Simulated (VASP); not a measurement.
# GaSb (I-4m2) in VASP: further runs

GaSb is run at these levels: PBE; tasks: single point.

Program: VASP 6.6.1. These are calculated values, not measurements. Logs are shortened: lines on timing, memory, paths and dates and some standing lists are left out, and cuts for length are marked.

## (1) The cell of the first run

Symmetry: I-4m2, No. 119, tetragonal system. The conventional cell has a = 5.716 Å, b = 5.716 Å, c = 3.268 Å, α = 90.00°, β = 90.00°, γ = 90.00°. Within 3.9 Å of Ga (site symmetry -4m2) lie 8 Sb at 2.97 to 3.76 Å and 2 Ga at 3.27 Å. Within 3.9 Å of Sb (site symmetry -4m2) lie 8 Ga at 2.97 to 3.76 Å and 2 Sb at 3.27 Å.

## (2) Single point, PBE

INCAR reads:

```
SYSTEM = GaSb
ALGO = Normal ; EDIFF = 1E-6
ENCUT = 520 ; GGA = PE
ISIF = 2 ; ISMEAR = 0
LASPH = .True. ; LCHARG = .False.
LREAL = .False. ; LWAVE = .False.
NBANDS = 16 ; NELM = 100
PREC = Accurate ; SIGMA = 0.15
```

KPOINTS reads:

```
k-points
0
Gamma
  16 16 16
  0 0 0
```

POSCAR reads:

```
GaSb
1.0
   -2.8579500000      2.8579500000      1.6338000000
    2.8579500000     -2.8579500000      1.6338000000
    2.8579500000      2.8579500000     -1.6338000000
Ga Sb
1 1
Direct
    0.2500000000      0.7500000000      0.5000000000
    0.0000000000      0.0000000000      0.0000000000
```

Potentials or basis: VASP PAW PBE potentials, release 64 (Ga_d, Sb).

Command:

```console
$ cat potpaw_PBE.64/Ga_d/POTCAR potpaw_PBE.64/Sb/POTCAR > POTCAR
$ mpirun -np 1 vasp_std > vasp.out
```

OUTCAR:

```text
SYSTEM = GaSb
   EDIFF = 1E-6
   ENCUT = 520
   GGA = PE
   ISIF = 2
   ISMEAR = 0
   LASPH = .True.
   LREAL = .False.
   NELM = 100
   PREC = Accurate

 ion  position               nearest neighbor table
   1  0.250  0.750  0.500-   2 2.97   2 2.97   2 2.97   2 2.97
   2  0.000  0.000  0.000-   1 2.97   1 2.97   1 2.97   1 2.97

  LATTYP: Found a body centered tetragonal cell.
 ALAT       =     5.7159000000
 C/A-ratio  =     0.5716685036

  Lattice vectors:

 A1 = (  -2.8579500000,   2.8579500000,   1.6338000000)
 A2 = (   2.8579500000,  -2.8579500000,   1.6338000000)
 A3 = (   2.8579500000,   2.8579500000,  -1.6338000000)

Analysis of symmetry for initial positions (statically):
=====================================================================
 Subroutine PRICEL returns:
 Original cell was already a primitive cell.

 Routine SETGRP: Setting up the symmetry group for a
 body centered tetragonal supercell.

 Subroutine GETGRP returns: Found  8 space group operations
 (whereof  8 operations were pure point group operations)
 out of a pool of 16 trial point group operations.

The static configuration has the point symmetry D_2d.

Analysis of symmetry for dynamics (positions and initial velocities):
=====================================================================
 Subroutine PRICEL returns:
 Original cell was already a primitive cell.

 Routine SETGRP: Setting up the symmetry group for a
 body centered tetragonal supercell.

 Subroutine GETGRP returns: Found  8 space group operations
 (whereof  8 operations were pure point group operations)
 out of a pool of 16 trial point group operations.

The dynamic configuration has the point symmetry D_2d.

 Subroutine INISYM returns: Found  8 space group operations
 (whereof  8 operations are pure point group operations),
 and found     1 'primitive' translations

----------------------------------------------------------------------------------------

                                     Primitive cell

  volume of cell :      53.3787

  direct lattice vectors                    reciprocal lattice vectors
    -2.857950000  2.857950000  1.633800000     0.000000000  0.174950576  0.306035010
     2.857950000 -2.857950000  1.633800000     0.174950576  0.000000000  0.306035010
     2.857950000  2.857950000 -1.633800000     0.174950576  0.174950576  0.000000000

  length of vectors
     4.359479194  4.359479194  4.359479194     0.352512598  0.352512598  0.247417478

  position of ions in fractional coordinates (direct lattice)
     0.250000000  0.750000000  0.500000000
     0.000000000  0.000000000  0.000000000

[... 77 lines left out ...]
   LREAL  =      F    real-space projection
   EDIFFG = 0.1E-04   stopping-criterion for IOM
   NSW    =      0    number of steps for IOM
   IBRION =     -1    ionic relax: 0-MD 1-quasi-New 2-CG
   NFREE  =      0    steps in history (QN), initial steepest desc. (CG)
   ISIF   =      2    stress and relaxation
   ISYM   =      2    0-nonsym 1-usesym 2-fastsym
   POTIM  = 0.5000    time-step for ionic-motion
   TEBEG  =    0.0;   TEEND  =   0.0 temperature during run
   PSTRESS=    0.0 pullay stress
   NELECT =      18.0000    total number of electrons
   NUPDOWN=      -1.0000    fix difference up-down
   EMIN   =  10.00;   EMAX   =-10.00  energy-range for DOS
   EFERMI =   0.00;   METHOD = LEGACY
   ISMEAR =     0;   SIGMA  =   0.15  broadening in eV -4-tet -1-fermi 0-gaus
   EFERMI_NEDOS =   21; number of points for ismear=-14 and -15
   IALGO  =     38    algorithm
   IMIX   =      4    mixing-type and parameters
     AMIX     =   0.40;   BMIX     =  1.00
     AMIX_MAG =   1.60;   BMIX_MAG =  1.00
  volume/ion in A,a.u.               =      26.69       180.11
  Fermi-wavevector in a.u.,A,eV,Ry     =   1.139488  2.153319 17.666241  1.298432
  Thomas-Fermi vector in A             =   2.276191
   LORBIT       =      0    0 simple, 1 ext, 2 COOP (PROOUT), +10 PAW based schemes
   GGA     = PE    functional components
   LHFCALC =     F    Hartree Fock is set to
   AEXX    =    0.0000 exact exchange contribution
   IVDW    =     0    specifies the selected vdW correction
   LEPSILON=     F    determine dielectric tensor
   LRPA    =     F    only Hartree local field effects (RPA)
 non-spin polarized calculation
 Gauss-broadening in eV      SIGMA  =   0.15
  energy-cutoff  :      520.00
  volume of cell :       53.38
 maximum number of plane-waves:      1454
   NGX = 17   NGY = 17   NGZ = 17

 number of electron      18.0000014 magnetization

 Free energy of the ion-electron system (eV)
  ---------------------------------------------------
  ext. energy  EPLUGINS =         0.00000000
  ---------------------------------------------------
  free energy    TOTEN  =        -6.92611387 eV

  energy without entropy =       -6.91640049  energy(sigma->0) =       -6.92125718

 E-fermi :   5.4663     XC(G=0):  -9.7800

 val. band max:        5.4631905774   @ k =  -0.3125   0.5000   0.2500
 cond. band min:       5.4719612691   @ k =  -0.2500   0.1875  -0.0000
 fundamental gap:      0.0087706917
 Fermi energy:         5.4663422694

 k-point     1 :       0.0000    0.0000    0.0000
  band No.  band energies     occupation
      1      -9.3874      2.00000
      2      -9.3068      2.00000
      3      -9.3002      2.00000
      4      -9.2963      2.00000
      5      -9.2962      2.00000
      6      -5.7610      2.00000
[... 433 lines left out ...]
      3      -9.2999      2.00000
      4      -9.2963      2.00000
      5      -9.2960      2.00000
      6      -5.7309      2.00000
[... 8 lines left out ...]
     15      14.8026      0.00000
     16      15.7060      0.00000

 [... further k-points ...]

------------------------ aborting loop because EDIFF is reached ----------------------------------------

  FORCE on cell =-STRESS in cart. coord.  units (eV):
  Direction    XX          YY          ZZ          XY          YZ          ZX
  --------------------------------------------------------------------------------------
  -------------------------------------------------------------------------------------
  Total       -1.3802723     -1.3802723     -1.2416712      0.0000000     -0.0000000      0.0000000
  in kB      -41.4292630    -41.4292630    -37.2691122      0.0000000     -0.0000000      0.0000000
  external PRESSURE =     -40.0425461 kB  Pullay stress =       0.0000000 kB

 VOLUME and BASIS-vectors are now :
 -----------------------------------------------------------------------------
  energy-cutoff  :      520.00
  volume of cell :       53.38
      direct lattice vectors                 reciprocal lattice vectors
    -2.857950000  2.857950000  1.633800000     0.000000000  0.174950576  0.306035010
     2.857950000 -2.857950000  1.633800000     0.174950576  0.000000000  0.306035010
     2.857950000  2.857950000 -1.633800000     0.174950576  0.174950576  0.000000000

 POSITION                                       TOTAL-FORCE (eV/Angst)
 -----------------------------------------------------------------------------------
      2.85795      0.00000      0.81690         0.000000     -0.000000     -0.000000
      0.00000      0.00000      0.00000        -0.000000      0.000000      0.000000
 -----------------------------------------------------------------------------------
    total drift:                                0.000000     -0.000000      0.000000

  FREE ENERGIE OF THE ION-ELECTRON SYSTEM (eV)
  ---------------------------------------------------
  free  energy   TOTEN  =        -6.9261138703 eV

  energy  without entropy=       -6.9164004857  energy(sigma->0) =       -6.92125718
```

OSZICAR:

```text
N       E                     dE             d eps       ncg     rms          rms(c)
DAV:   1     0.830891665866E+02    0.83089E+02   -0.82196E+03 11168   0.142E+03
DAV:   2    -0.658252059783E+00   -0.83747E+02   -0.81141E+02 13352   0.316E+02
DAV:   3    -0.683219521994E+01   -0.61739E+01   -0.61501E+01 13368   0.636E+01
DAV:   4    -0.694219196597E+01   -0.11000E+00   -0.10998E+00 13832   0.946E+00
DAV:   5    -0.694473426269E+01   -0.25423E-02   -0.25423E-02 14088   0.130E+00    0.206E+00
DAV:   6    -0.692827440517E+01    0.16460E-01   -0.37987E-02 14704   0.281E+00    0.115E+00
DAV:   7    -0.692607110918E+01    0.22033E-02   -0.12243E-02 16680   0.102E+00    0.231E-01
DAV:   8    -0.692608993353E+01   -0.18824E-04   -0.15588E-03 14064   0.458E-01    0.374E-02
DAV:   9    -0.692611432007E+01   -0.24387E-04   -0.10871E-04 14400   0.924E-02    0.208E-02
DAV:  10    -0.692611387029E+01    0.44978E-06   -0.77667E-06 14504   0.291E-02
   1 F= -.69261139E+01 E0= -.69212572E+01  d E =-.971338E-02
```

Wall time 71 s (1 thread of Intel Xeon 6975P-C (Granite Rapids), shared host); peak memory 0.42 GiB.

What came out:

- Free energy: -6.9261 eV
- Pressure: -4.0 GPa
- Band gap on the k mesh: zero (bands 9 and 10 overlap by 4.30 eV)

Stress tensor (GPa, compression positive):
```
-4.14  0.00  0.00
 0.00 -4.14  0.00
 0.00  0.00 -3.73
```

Caveat: the cell stands under tension; spin-orbit coupling is left out, which moves the levels of the heavy elements.

[end of part 1 of 2]

The gap in the log of VASP goes by the Fermi energy; the results here count the filled bands.